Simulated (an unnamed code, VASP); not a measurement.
Two plane-wave programs on ZnSe

The input POSCAR:

```
ZnSe
1.0
    0.0000000000      2.8324246769      2.8324246769
    2.8324246769      0.0000000000      2.8324246769
    2.8324246769      2.8324246769      0.0000000000
Zn Se
1 1
Direct
    0.0000000000      0.0000000000      0.0000000000
    0.2500000000      0.2500000000      0.2500000000
```

Contents of INCAR.step1:

```
PREC     = Accurate       # precision mode
ENCUT    = 400            # plane-wave cutoff, eV
EDIFF    = 1E-5           # SCF threshold, eV
ISMEAR   = 0              # smearing method
SIGMA    = 0.01           # smearing width, eV
LREAL    = False          # projectors in reciprocal space
LASPH    = True           # aspherical terms in the spheres
NELM     = 120            # most SCF steps
ALGO     = Normal         # electronic algorithm
ISIF     = 2              # what is computed and relaxed
LWAVE    = True           # write WAVECAR
GGA      = PE             # functional
NBANDS   = 16             # bands
GGA_COMPAT= False
```

The input INCAR.step2:

```
PREC     = Accurate       # precision mode
ENCUT    = 400            # plane-wave cutoff, eV
EDIFF    = 1E-6           # SCF threshold, eV
ISMEAR   = 0              # smearing method
SIGMA    = 0.01           # smearing width, eV
LREAL    = False          # projectors in reciprocal space
LASPH    = True           # aspherical terms in the spheres
NELM     = 120            # most SCF steps
ALGO     = Normal         # electronic algorithm
ISIF     = 2              # what is computed and relaxed
LWAVE    = False          # write WAVECAR
LCHARG   = True           # write CHGCAR
GGA      = PE             # functional
LHFCALC  = True           # exact exchange
HFSCREEN = 0.2079         # screening, 1/A
PRECFOCK = Normal       
LELF     = True           # ELF
LVHAR    = True         
ISTART   = 1            
NBANDS   = 16             # bands
GGA_COMPAT= False
```

The input KPOINTS:

```
Automatic mesh
0
Gamma
  6 6 6
```

Input for the unnamed code:

```yaml
crystal:
  lattice:
    - [0.0, 2.8324246769, 2.8324246769]
    - [2.8324246769, 0.0, 2.8324246769]
    - [2.8324246769, 2.8324246769, 0.0]
  atoms:
    - { symbol: Zn, position: [0.0, 0.0, 0.0] }
    - { symbol: Se, position: [0.25, 0.25, 0.25] }
kpoints:
  mp_grid: { grid: [6, 6, 6] }
  band_path:
    path:
      - [0.0, 0.0, 0.0]
      - [-0.5, -0.5, 0.0]
      - [-0.375, -0.375, 0.25]
      - [-0.375, 0.0, 0.375]
      - [0.0, 0.0, 0.5]
      - [-0.5, -0.25, 0.25]
    npoints: 1
hamiltonian:
  xc: hse06
scf:
  occupations: { method: fixed }
  n_extra_bands: 4
output:
  forces: true
  stress: true
  eigenvalues: true
  write_density: true
  write_potential: true
  elf: true
  volumetric_format: npy
```

Alike in both runs: task single point; functional HSE06; k mesh 6 × 6 × 6; no spin polarisation.

|  | VASP | unnamed code |
| --- | --- | --- |
| version | VASP 6.6.1 | unnamed code |
| potentials or method | VASP PAW PBE potentials, release 64 (Zn, Se) | plane waves, PAW |
| plane-wave cutoff (eV) | 400 | 420 |
| occupations | gaussian, width 0.01 eV | fixed |
| valence electrons in the cell | 18 | 28 |

```csv
,VASP,unnamed code,unnamed code less VASP
gap on the k mesh at the Fermi level (eV),2.41,2.42,+0.012
pressure (GPa),1.0,1.2,+0.29
```

VASP's potentials hold 18 valence electrons a cell and the unnamed code's 28, so a difference there can come from the potentials and not from the codes. The unnamed code's warnings: stress exchange threshold loose, stress scf threshold loose.

Time and hardware:

|  | unnamed code | VASP |
| --- | --- | --- |
| wall time | 70 s | not given |
| run on | 4 threads | 1 core |
| processor | Intel Xeon Platinum 8259CL (Skylake/Cascade Lake) | Intel Xeon 6975P-C (Granite Rapids) |
| launch command | `dft run input.yaml --threads 4 --pin off --max-ram 5529MiB --backend cpu --events-out ev --progress --plain --runs-dir out` | `mpirun -np 1 vasp_std > vasp.out` |

Each time is that of a single run on a shared host, so it is rough. A time includes anything else that the run computed. The unnamed code was a development build.
